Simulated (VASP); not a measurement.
# GeH16C40 in VASP: single point with PBEsol

Aim: the single point of GeH16C40 with PBEsol.

Program: VASP 6.6.1. These are calculated values, not measurements. Logs are shortened: lines on timing, memory, paths and dates and some standing lists are left out, and cuts for length are marked.

## Step 1: The cell of the first run

The cell holds a slab with vacuum, 57 atoms: a = 5.049 Å, b = 10.097 Å, c = 16.165 Å, α = 90.00°, β = 90.00°, γ = 90.00°.

## Step 2: Single point, PBEsol

File INCAR:

```
PREC = Accurate
ENCUT = 520
EDIFF = 1E-6
ISMEAR = -1
SIGMA = 0.02
LREAL = Auto
LASPH = T
NELM = 120
ALGO = Normal
ISIF = 2
LWAVE = F
LCHARG = T
GGA = PS
LELF = T
LVHAR = T
NBANDS = 129
GGA_COMPAT = F
NELMDL = -8
```

File KPOINTS:

```
regular mesh
0
Gamma
  2 1 1
```

File POSCAR:

```
GeH16C40
1.0
    5.0487420000      0.0000000000      0.0000000000
    0.0000000000     10.0974850000      0.0000000000
    0.0000000000      0.0000000000     16.1647000000
H C Ge
16 40 1
Direct
    0.4277867635      0.0000000000      0.0618631957
    0.0722132365      0.0000000000      0.0618631957
    0.9277867635      0.0000000000      0.0618631957
    0.5722132365      0.0000000000      0.0618631957
    0.4277867635      0.2499999752      0.0618631957
    0.0722132365      0.2499999752      0.0618631957
    0.9277867635      0.2499999752      0.0618631957
    0.5722132365      0.2499999752      0.0618631957
    0.4277867635      0.5000000495      0.0618631957
    0.0722132365      0.5000000495      0.0618631957
    0.9277867635      0.5000000495      0.0618631957
    0.5722132365      0.5000000495      0.0618631957
    0.4277867635      0.7500000248      0.0618631957
    0.0722132365      0.7500000248      0.0618631957
    0.9277867635      0.7500000248      0.0618631957
    0.5722132365      0.7500000248      0.0618631957
    0.2499999010      0.0000000000      0.1011278279
    0.7499999010      0.0000000000      0.1011278279
    0.2499999010      0.2499999752      0.1011278279
    0.7499999010      0.2499999752      0.1011278279
    0.2499999010      0.5000000495      0.1011278279
    0.7499999010      0.5000000495      0.1011278279
    0.2499999010      0.7500000248      0.1011278279
    0.7499999010      0.7500000248      0.1011278279
    0.2499999010      0.1250000371      0.1563407301
    0.7499999010      0.1250000371      0.1563407301
    0.2499999010      0.3750000124      0.1563407301
    0.7499999010      0.3750000124      0.1563407301
    0.2499999010      0.6249999876      0.1563407301
    0.7499999010      0.6249999876      0.1563407301
    0.2499999010      0.8749999629      0.1563407301
    0.7499999010      0.8749999629      0.1563407301
    0.0023597958      0.1271913749      0.2066548096
    0.4974342123      0.1264591133      0.2059963377
   -0.0015376108      0.3749866427      0.2155607589
    0.5017865837      0.3749959520      0.2146965920
    0.0023562305      0.6228238022      0.2066481902
    0.4974556038      0.6235439815      0.2059934301
    0.0018220380      0.8749933275      0.2180641150
    0.4984417901      0.8749875835      0.2177903704
    0.0043355355      0.0101159843      0.2710202478
    0.4961921207      0.0102373017      0.2704178240
   -0.0002125282      0.2442276468      0.2670262980
    0.5005104242      0.2434188315      0.2656333245
   -0.0001630109      0.5057445493      0.2670179465
    0.5005038879      0.5065635651      0.2656289322
    0.0043080039      0.7398554194      0.2710143708
    0.4961655795      0.7397303388      0.2704100911
    0.2506713554      0.0574987732      0.3139133420
    0.7498394650      0.0604971436      0.3098635298
    0.2494472881      0.2127856590      0.3172088563
    0.7492579340      0.1999437484      0.3109442798
    0.2494952208      0.5371629668      0.3172022988
    0.7492777409      0.5500672692      0.3108910156
    0.2506642249      0.6924638165      0.3138984330
    0.7498065855      0.6894990188      0.3098718813
    0.3404376773      0.3749166253      0.4019955211
```

Potentials or basis: VASP PAW PBE potentials, release 64 (H, C, Ge_d).

Run with:

```
$ cat potpaw_PBE.64/H/POTCAR potpaw_PBE.64/C/POTCAR potpaw_PBE.64/Ge_d/POTCAR > POTCAR
$ mpirun -np 1 vasp_std > vasp.out
```

OUTCAR:

```text
PREC = Accurate
   ENCUT = 520
   EDIFF = 1E-6
   ISMEAR = -1
   LREAL = Auto
   LASPH = T
   NELM = 120
   ISIF = 2
   GGA = PS
   NELMDL = -8

 ion  position               nearest neighbor table
   1  0.428  0.000  0.062-   4 0.73  17 1.10
   2  0.072  0.000  0.062-   3 0.73  17 1.10
   3  0.928  0.000  0.062-   2 0.73  18 1.10
   4  0.572  0.000  0.062-   1 0.73  18 1.10
   5  0.428  0.250  0.062-   8 0.73  19 1.10
   6  0.072  0.250  0.062-   7 0.73  19 1.10
[... 8 lines left out ...]
  15  0.928  0.750  0.062-  14 0.73  24 1.10
  16  0.572  0.750  0.062-  13 0.73  24 1.10
  17  0.250  0.000  0.101-   2 1.10   1 1.10  25 1.55  31 1.55
  18  0.750  0.000  0.101-   4 1.10   3 1.10  26 1.55  32 1.55
  19  0.250  0.250  0.101-   6 1.10   5 1.10  25 1.55  27 1.55
  20  0.750  0.250  0.101-   8 1.10   7 1.10  26 1.55  28 1.55
  21  0.250  0.500  0.101-  10 1.10   9 1.10  29 1.55  27 1.55
  22  0.750  0.500  0.101-  12 1.10  11 1.10  30 1.55  28 1.55
[... 24 lines left out ...]
  47  0.004  0.740  0.271-  55 1.50  56 1.52  37 1.57  39 1.61
  48  0.496  0.740  0.270-  55 1.50  56 1.52  38 1.57  40 1.61
  49  0.251  0.057  0.314-  41 1.50  42 1.50  51 1.57
  50  0.750  0.060  0.310-  52 1.41  41 1.52  42 1.52
  51  0.249  0.213  0.317-  43 1.53  44 1.55  49 1.57  57 2.18
  52  0.749  0.200  0.311-  50 1.41  43 1.52  44 1.52
  53  0.249  0.537  0.317-  45 1.53  46 1.55  55 1.57  57 2.18
  54  0.749  0.550  0.311-  56 1.41  45 1.52  46 1.52
  55  0.251  0.692  0.314-  47 1.50  48 1.50  53 1.57
  56  0.750  0.689  0.310-  54 1.41  48 1.52  47 1.52
  57  0.340  0.375  0.402-  51 2.18  53 2.18

  LATTYP: Found a simple orthorhombic cell.
 ALAT       =     5.0487420000
 B/A-ratio  =     2.0000001981
 C/A-ratio  =     3.2017282721

  Lattice vectors:

 A1 = (   5.0487420000,   0.0000000000,   0.0000000000)
 A2 = (   0.0000000000,  10.0974850000,   0.0000000000)
 A3 = (   0.0000000000,   0.0000000000,  16.1647000000)

Analysis of symmetry for initial positions (statically):
=====================================================================
 Subroutine PRICEL returns:
 Original cell was already a primitive cell.

 Routine SETGRP: Setting up the symmetry group for a
 simple orthorhombic supercell.

 Subroutine GETGRP returns: Found  1 space group operations
 (whereof  1 operations were pure point group operations)
 out of a pool of  8 trial point group operations.

The static configuration has the point symmetry C_1 .

Analysis of symmetry for dynamics (positions and initial velocities):
=====================================================================
 Subroutine PRICEL returns:
 Original cell was already a primitive cell.

 Routine SETGRP: Setting up the symmetry group for a
 simple orthorhombic supercell.

 Subroutine GETGRP returns: Found  1 space group operations
 (whereof  1 operations were pure point group operations)
 out of a pool of  8 trial point group operations.

The dynamic configuration has the point symmetry C_1 .

 Subroutine INISYM returns: Found  1 space group operations
 (whereof  1 operations are pure point group operations),
 and found     1 'primitive' translations

----------------------------------------------------------------------------------------

                                     Primitive cell

  volume of cell :     824.0699

  direct lattice vectors                    reciprocal lattice vectors
     5.048742000  0.000000000  0.000000000     0.198069143  0.000000000  0.000000000
     0.000000000 10.097485000  0.000000000     0.000000000  0.099034562  0.000000000
     0.000000000  0.000000000 16.164700000     0.000000000  0.000000000  0.061863196

  length of vectors
     5.048742000 10.097485000 16.164700000     0.198069143  0.099034562  0.061863196

  position of ions in fractional coordinates (direct lattice)
     0.427786764  0.000000000  0.061863196
     0.072213236  0.000000000  0.061863196
     0.927786764  0.000000000  0.061863196
     0.572213236  0.000000000  0.061863196
     0.427786764  0.249999975  0.061863196
     0.072213236  0.249999975  0.061863196
[... 49 lines left out ...]
     0.749806585  0.689499019  0.309871881
     0.340437677  0.374916625  0.401995521

  ion indices of the primitive-cell ions
   primitive index   ion index
                 1           1
                 2           2
                 3           3
                 4           4
                 5           5
                 6           6
[... 49 lines left out ...]
                56          56
                57          57

----------------------------------------------------------------------------------------

 KPOINTS: regular mesh

Automatic generation of k-mesh.
 Grid dimensions read from file:
 generate k-points for:    2    1    1

 Generating k-lattice:

  Cartesian coordinates                     Fractional coordinates (reciprocal lattice)
     0.099034571  0.000000000  0.000000000     0.500000000  0.000000000  0.000000000
     0.000000000  0.099034562  0.000000000     0.000000000  1.000000000  0.000000000
     0.000000000  0.000000000  0.061863196     0.000000000  0.000000000  1.000000000

  Length of vectors
     0.099034571  0.099034562  0.061863196

  Shift w.r.t. Gamma in fractional coordinates (k-lattice)
     0.000000000  0.000000000  0.000000000

 Subroutine IBZKPT returns following result:
 ===========================================

 Found      2 irreducible k-points:

 Following reciprocal coordinates:
            Coordinates               Weight
  0.000000  0.000000  0.000000      1.000000
  0.500000  0.000000  0.000000      1.000000
   k-points           NKPTS =      2   k-points in BZ     NKDIM =      2   number of bands    NBANDS=    129
   number of dos      NEDOS =    301   number of ions     NIONS =     57
   total plane-waves  NPLWV = 384000
   dimension x,y,z NGX =    40 NGY =   80 NGZ =  120
   dimension x,y,z NGXF=    80 NGYF=  160 NGZF=  240
   ions per type =              16  40   1
   NGX,Y,Z   is equivalent  to a cutoff of  13.17, 13.17, 12.34 a.u.
   NGXF,Y,Z  is equivalent  to a cutoff of  26.34, 26.34, 24.68 a.u.
 SYSTEM =  unknown system
   PREC   = accura    normal or accurate (medium, high low for compatibility)
   ISTART =      0    job   : 0-new  1-cont  2-samecut
   ICHARG =      2    charge: 1-file 2-atom 10-const
   ISPIN  =      1    spin polarized calculation?
   LNONCOLLINEAR =      F non collinear calculations
   LSORBIT =      F    spin-orbit coupling
   LASPH  =      T    aspherical Exc in radial PAW
   ENCUT  =  520.0 eV  38.22 Ry    6.18 a.u.   9.39 18.77 30.06*2*pi/ulx,y,z
   NELM   =    120;   NELMIN=  2; NELMDL= -8     # of ELM steps
   EDIFF  = 0.1E-05   stopping-criterion for ELM
   LREAL  =      T    real-space projection
   EDIFFG = 0.1E-04   stopping-criterion for IOM
   NSW    =      0    number of steps for IOM
[... 5 lines left out ...]
   TEBEG  =    0.0;   TEEND  =   0.0 temperature during run
   PSTRESS=    0.0 pullay stress
   NELECT =     190.0000    total number of electrons
   NUPDOWN=      -1.0000    fix difference up-down
   EMIN   =  10.00;   EMAX   =-10.00  energy-range for DOS
   EFERMI =   0.00;   METHOD = LEGACY
   ISMEAR =    -1;   SIGMA  =   0.02  broadening in eV -4-tet -1-fermi 0-gaus
   EFERMI_NEDOS =   21; number of points for ismear=-14 and -15
   IALGO  =     38    algorithm
   IMIX   =      4    mixing-type and parameters
     AMIX     =   0.40;   BMIX     =  1.00
     AMIX_MAG =   1.60;   BMIX_MAG =  1.00
  volume/ion in A,a.u.               =      14.46        97.56
  Fermi-wavevector in a.u.,A,eV,Ry     =   1.003856  1.897012 13.710952  1.007727
  Thomas-Fermi vector in A             =   2.136434
   LORBIT       =      0    0 simple, 1 ext, 2 COOP (PROOUT), +10 PAW based schemes
   GGA     = PS    functional components
   LHFCALC =     F    Hartree Fock is set to
   AEXX    =    0.0000 exact exchange contribution
   IVDW    =     0    specifies the selected vdW correction
   LEPSILON=     F    determine dielectric tensor
   LRPA    =     F    only Hartree local field effects (RPA)
 non-spin polarized calculation
  energy-cutoff  :      520.00
  volume of cell :      824.07
 maximum number of plane-waves:     22199
 NGX is ok and might be reduce to    40

 number of electron     190.0000009 magnetization

 Free energy of the ion-electron system (eV)
  ---------------------------------------------------
  ext. energy  EPLUGINS =         0.00000000
  ---------------------------------------------------
  free energy    TOTEN  =      -400.68862082 eV

  energy without entropy =     -400.67110080  energy(sigma->0) =     -400.67986081

 E-fermi :   0.9915     XC(G=0):  -5.4979

 val. band max:        0.9582111204   @ k =   0.0000   0.0000   0.0000
 cond. band min:       1.0248413655   @ k =   0.5000   0.0000   0.0000
 fundamental gap:      0.0666302452
 Fermi energy:         0.9915262050

 k-point     1 :       0.0000    0.0000    0.0000
  band No.  band energies     occupation
      1     -24.2394      2.00000
      2     -24.1775      2.00000
      3     -24.1739      2.00000
      4     -23.9986      2.00000
      5     -23.9808      2.00000
      6     -20.6975      2.00000
[... 99 lines left out ...]
    106       4.4990      0.00000
    107       4.5211      0.00000

 k-point     2 :       0.5000    0.0000    0.0000
  band No.  band energies     occupation
      1     -24.2395      2.00000
      2     -24.1773      2.00000
      3     -24.1739      2.00000
      4     -23.9986      2.00000
      5     -23.9808      2.00000
      6     -19.6039      2.00000
[... 99 lines left out ...]
    106       4.9336      0.00000
    107       4.9757      0.00000
 [bands above 107 left out]

------------------------ aborting loop because EDIFF is reached ----------------------------------------

  FORCE on cell =-STRESS in cart. coord.  units (eV):
  Direction    XX          YY          ZZ          XY          YZ          ZX
  --------------------------------------------------------------------------------------
  -------------------------------------------------------------------------------------
  Total      148.9491801    -28.0238219     -8.9924970      0.0137029      0.0218296      0.0098488
  in kB      289.5907300    -54.4846170    -17.4834381      0.0266415      0.0424416      0.0191482
  external PRESSURE =      72.5408916 kB  Pullay stress =       0.0000000 kB

 VOLUME and BASIS-vectors are now :
 -----------------------------------------------------------------------------
  energy-cutoff  :      520.00
  volume of cell :      824.07
      direct lattice vectors                 reciprocal lattice vectors
     5.048742000  0.000000000  0.000000000     0.198069143  0.000000000  0.000000000
     0.000000000 10.097485000  0.000000000     0.000000000  0.099034562  0.000000000
     0.000000000  0.000000000 16.164700000     0.000000000  0.000000000  0.061863196

 POSITION                                       TOTAL-FORCE (eV/Angst)
 -----------------------------------------------------------------------------------
      2.15978      0.00000      1.00000        -8.952794     -0.059047      0.039291
      0.36459      0.00000      1.00000         8.954752     -0.061965      0.034608
      4.68416      0.00000      1.00000        -8.942056     -0.054875      0.040516
      2.88896      0.00000      1.00000         8.940831     -0.054529      0.044725
      2.15978      2.52437      1.00000        -8.913908      0.046178      0.026532
      0.36459      2.52437      1.00000         8.915384      0.036084      0.037350
[... 49 lines left out ...]
      3.78558      6.96221      5.00899         0.004180      0.044727      0.040281
      1.71878      3.78572      6.49814        -0.001067      0.000729      0.016491
 -----------------------------------------------------------------------------------
    total drift:                               -0.003226     -0.005127      0.025522

  FREE ENERGIE OF THE ION-ELECTRON SYSTEM (eV)
  ---------------------------------------------------
  free  energy   TOTEN  =      -400.6886208184 eV

  energy  without entropy=     -400.6711008007  energy(sigma->0) =     -400.67986081
```

Run time: 13 min. Hardware: 1 thread of Oxide Virtual Turin-like, shared host; peak memory 0.77 GiB.

Results:

- Free energy: -400.6886 eV
- Largest force: 8.955 eV/Å
- Band gap on the k mesh: zero (bands 95 and 96 overlap by 0.07 eV)

Forces in eV/Å, atoms in the order of the input:
```
H   -8.953 -0.059  0.039
H    8.955 -0.062  0.035
H   -8.942 -0.055  0.041
H    8.941 -0.055  0.045
H   -8.914  0.046  0.027
H    8.915  0.036  0.037
H   -8.941  0.038 -0.002
H    8.938  0.032  0.004
H   -8.914 -0.046  0.027
H    8.915 -0.036  0.037
H   -8.941 -0.038 -0.002
H    8.939 -0.032  0.004
H   -8.953  0.059  0.039
H    8.955  0.062  0.035
H   -8.942  0.055  0.040
H    8.941  0.055  0.045
C   -0.045 -0.177  1.266
C    0.037 -0.145  1.358
C   -0.014  0.265  1.122
C    0.035  0.141  1.081
C   -0.015 -0.264  1.123
C    0.035 -0.140  1.082
C   -0.044  0.177  1.265
C    0.037  0.146  1.357
C   -0.083 -0.143 -3.644
C    0.053 -0.041 -3.176
C   -0.057 -0.002  0.317
C    0.078 -0.001  0.086
C   -0.081  0.144 -3.647
C    0.054  0.042 -3.179
C    0.006 -0.001  1.254
C    0.007 -0.001  1.468
C   -0.001 -0.018 -0.012
C    0.010 -0.011 -0.015
C   -0.006  0.002  0.015
C   -0.004 -0.001  0.007
C    0.004  0.008 -0.008
C    0.003  0.006 -0.016
C   -0.005  0.000  0.003
C   -0.004  0.002  0.000
C   -0.009 -0.053 -0.011
C   -0.001 -0.054 -0.005
C    0.009  0.047  0.010
C   -0.014  0.039  0.009
C    0.004 -0.042  0.007
C   -0.009 -0.040  0.005
C   -0.006  0.057 -0.011
C    0.000  0.059 -0.004
C    0.003 -0.009  0.049
C    0.000 -0.049  0.041
C    0.004  0.019  0.053
C    0.010  0.061  0.060
C   -0.001 -0.014  0.055
C    0.009 -0.062  0.072
C    0.002  0.010  0.053
C    0.004  0.045  0.040
Ge  -0.001  0.001  0.016
```

Caveat: the k points lie up to 0.62 Å⁻¹ apart; there is no dipole correction, which matters where the two faces differ; the PAW data sets were made with another functional, which shifts forces and pressure a little.

The gap in the log of VASP goes by the Fermi energy; the results here count the filled bands.